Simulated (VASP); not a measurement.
Sr, 1 atom in the cell. It takes space group Im-3m (No. 229, cubic). The conventional cell has a = 5.044 Å, b = 5.044 Å, c = 5.044 Å, α = 90.00°, β = 90.00°, γ = 90.00°. Sr (site symmetry m-3m) has 14 Sr at 4.37 to 5.04 Å within 5.7 Å. This isn't the form of Sr at room conditions, which is fcc. This cell differs from its parent crystal: strain +0.040 along x and y, +0.040 along z.

```yaml
Program: VASP 6.6.1
Task: single point
Functional: PBEsol
Potentials_or_basis: VASP PAW PBE potentials, release 64 (Sr_sv)
Cutoff: 500 eV
k_mesh: 14 × 14 × 14
Occupations: gaussian, width 0.15 eV
Spin: no spin polarisation
Dipole_correction: no
Further_INCAR_settings: ALGO = Normal; EDIFF = 1e-06; NBANDS = 11
```

Potentials or basis: VASP PAW PBE potentials, release 64 (Sr_sv).

The run is started by

```bash
$ cat potpaw_PBE.64/Sr_sv/POTCAR > POTCAR
$ mpirun -np 1 vasp_std > vasp.out
```

Hardware: 1 thread of Intel Xeon 8481C (shared host).

Q: Estimate the wall time of this run.

A: Wall time 19 s on 1 thread of Intel Xeon 8481C (shared host), peak memory 0.22 GiB. Counts: scf iterations 11, k points 104.
